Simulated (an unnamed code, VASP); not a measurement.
# One calculation of SrBeCl4, two programs

```
Sr Be Cl
1.0
     4.16138    0.00000    0.00000
     0.00000    4.16138    0.00000
     0.00000    0.00000    9.12670
Sr Be Cl
1 1 4
Direct
  0.50000 0.50000 0.50000
  0.00000 0.00000 0.00000
  0.00000 0.00000 0.66770
  0.50000 0.00000 0.00000
  0.00000 0.50000 0.00000
  0.00000 0.00000 0.33230
```

Alike in both runs: functional PBE; k mesh 8 × 8 × 4; occupations gaussian, width 0.02 eV; no spin polarisation.

The unnamed code relaxed the structure, and its values are those at the end. VASP's run is a single point on that final structure, the one shown.

```csv
,VASP,unnamed code
version,VASP 6.6.1,unnamed code
potentials or method,"VASP PAW PBE potentials, release 64 (Sr_sv, Be, Cl)","scalar-relativistic, plane waves, PAW"
plane-wave cutoff (eV),520,420
valence electrons in the cell,40,40
```

```csv
,VASP,unnamed code,unnamed code less VASP
gap on the k mesh at the Fermi level (eV),0.92,0.92,-0.005
least direct gap on the mesh (eV),2.26,2.26,+0.001
pressure (GPa),0.0,0.0,+0.04
```

With one functional, cell and mesh, what is left measures potentials, basis and numerics.

How long it took:

- unnamed code: 62 s of wall time on 1 thread of an AMD EPYC 7R43 (Zen 3), started by `dft run input.yaml --threads 1 --pin off --max-ram 2048MiB --backend cpu --events-out ev --progress --plain --runs-dir out`.

Each run was timed once on a shared host, so it is rough. The unnamed code's time covers its whole relaxation, of 6 steps. The unnamed code was a development build.
